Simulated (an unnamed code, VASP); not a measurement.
Two plane-wave programs on KBr

POSCAR

```
KBr
1.0
    0.0000000000      3.4937781937      3.2601583471
    3.4937781937      0.0000000000      3.2601583471
    3.4937781937      3.4937781937      0.0000000000
K Br
1 1
Direct
    0.0000000000      0.0000000000      0.0000000000
    0.5000000000      0.5000000000      0.5000000000
```

INCAR.step1

```
SYSTEM = KBr
PREC     = Accurate       ! precision mode
ENCUT    = 520            ! plane-wave cutoff, eV
ISMEAR   = 0              ! smearing method
SIGMA    = 0.01           ! smearing width, eV
LREAL    = .FALSE.        ! projectors in reciprocal space
LASPH    = .TRUE.         ! aspherical terms in the spheres
NELM     = 80             ! most SCF steps
NBANDS   = 15             ! bands
GGA      = PE             ! functional
ALGO     = Normal         ! electronic algorithm
EDIFF    = 1E-4           ! SCF threshold, eV
LWAVE    = .TRUE.         ! write WAVECAR
LCHARG   = .FALSE.        ! write CHGCAR
```

File INCAR.step2:

```
SYSTEM = KBr
PREC     = Accurate       ! precision mode
ENCUT    = 520            ! plane-wave cutoff, eV
EDIFF    = 1E-6           ! SCF threshold, eV
ISMEAR   = 0              ! smearing method
SIGMA    = 0.01           ! smearing width, eV
LREAL    = .FALSE.        ! projectors in reciprocal space
LASPH    = .TRUE.         ! aspherical terms in the spheres
NELM     = 80             ! most SCF steps
ALGO     = Normal         ! electronic algorithm
ISIF     = 2              ! what is computed and relaxed
LWAVE    = .FALSE.        ! write WAVECAR
LCHARG   = .TRUE.         ! write CHGCAR
METAGGA  = R2SCAN         ! meta-GGA
LMIXTAU  = .TRUE.       
LELF     = .TRUE.         ! ELF
LVHAR    = .TRUE.       
NBANDS   = 15             ! bands
ISTART   = 1
```

File KPOINTS:

```
regular mesh
0
G
  6 6 6
  0 0 0
```

Input for the unnamed code:

```yaml
crystal:
  lattice:
    - [0.0, 3.4937781937, 3.2601583471]
    - [3.4937781937, 0.0, 3.2601583471]
    - [3.4937781937, 3.4937781937, 0.0]
  atoms:
    - { symbol: K, position: [0.0, 0.0, 0.0] }
    - { symbol: Br, position: [0.5, 0.5, 0.5] }
kpoints:
  mp_grid: { grid: [6, 6, 6] }
  band_path:
    path:
      - [0.0, 0.0, 0.0]
      - [0.5, 0.0, 0.5]
      - [0.625, 0.25, 0.625]
      - [0.375, 0.375, 0.75]
      - [0.5, 0.5, 0.5]
      - [0.5, 0.25, 0.75]
    npoints: 1
hamiltonian:
  xc: r2scan
scf:
  occupations: { method: fixed }
  n_extra_bands: 4
output:
  forces: true
  stress: true
  eigenvalues: true
```

Change from the starting cell: epitaxial_xy strain +5.8%.

Alike in both runs: task single point; functional r2SCAN; k mesh 6 × 6 × 6; no spin polarisation.

|  | VASP | unnamed code |
| --- | --- | --- |
| version | VASP 6.6.1 | unnamed code |
| potentials or method | VASP PAW PBE potentials, release 64 (K_sv, Br) | plane waves, PAW |
| plane-wave cutoff (eV) | 520 | 500 |
| occupations | gaussian, width 0.01 eV | fixed |
| valence electrons in the cell | 16 | 16 |

|  | VASP | unnamed code | unnamed code less VASP |
| --- | --- | --- | --- |
| gap on the k mesh at the Fermi level (eV) | 4.79 | 4.79 | -0.002 |
| pressure (GPa) | -1.1 | -1.0 | +0.01 |
| traceless stress, the component that is largest in VASP (GPa) | 1.08 | 1.07 | -0.011 |

VASP's potentials were made for PBE, not for r2SCAN.
